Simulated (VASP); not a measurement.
A run of VASP 6.6.1 is set up as follows.

The input INCAR:

```
SYSTEM = CdF2
  PREC = Accurate
  ENCUT = 520
  EDIFF = 1E-8
  ISMEAR = -1
  SIGMA = 0.02
  LREAL = .False.
  LASPH = .True.
  NELM = 80
  ALGO = Normal
  ISIF = 2
  LWAVE = .False.
  LCHARG = .False.
  LEFG = .True.
  NBANDS = 20
```

Contents of KPOINTS:

```
regular mesh
0
Gamma
  8 8 8
  0 0 0
```

Contents of POSCAR:

```
CdF2
1.0
    0.0000000000      2.6940000000      2.6670600000
    2.6940000000      0.0000000000      2.6670600000
    2.6940000000      2.6940000000      0.0000000000
Cd F
1 2
Direct
    0.0000000000      0.0000000000      0.0000000000
    0.2500000000      0.2500000000      0.2500000000
    0.7500000000      0.7500000000      0.7500000000
```

Potentials or basis: VASP PAW LDA potentials, release 64 (Cd, F).

Command:

```console
$ cat potpaw_LDA.64/Cd/POTCAR potpaw_LDA.64/F/POTCAR > POTCAR
$ mpirun -np 1 vasp_std > vasp.out
```

Task: What does it give for the band gap on the k mesh?

Result: 2.83 eV (least direct gap 3.29 eV).

Task: What does it give for the pressure?

Result: -3.7 GPa.

Electric field gradients, principal values (V/Å²):
| atom | least | middle | greatest (by size) |
| --- | --- | --- | --- |
| 1 Cd | -1.103 | -1.106 | 2.209 |
| 2 F | 1.495 | 1.510 | -3.004 |
| 3 F | 1.495 | 1.510 | -3.004 |

Caveat: the cell differs from its parent crystal (zz strain of -1 %); the cell stands under tension; without QUAD_EFG the Cq values of the log hold for a quadrupole moment of 1 mb, not for the nuclei. A k mesh can miss the band edges.

Cost: the VASP run behind this (3 atoms in its input) took 21 s of wall time on one MPI rank of AMD EPYC 9R45 (Zen 5). The host was shared, so the time is rough.
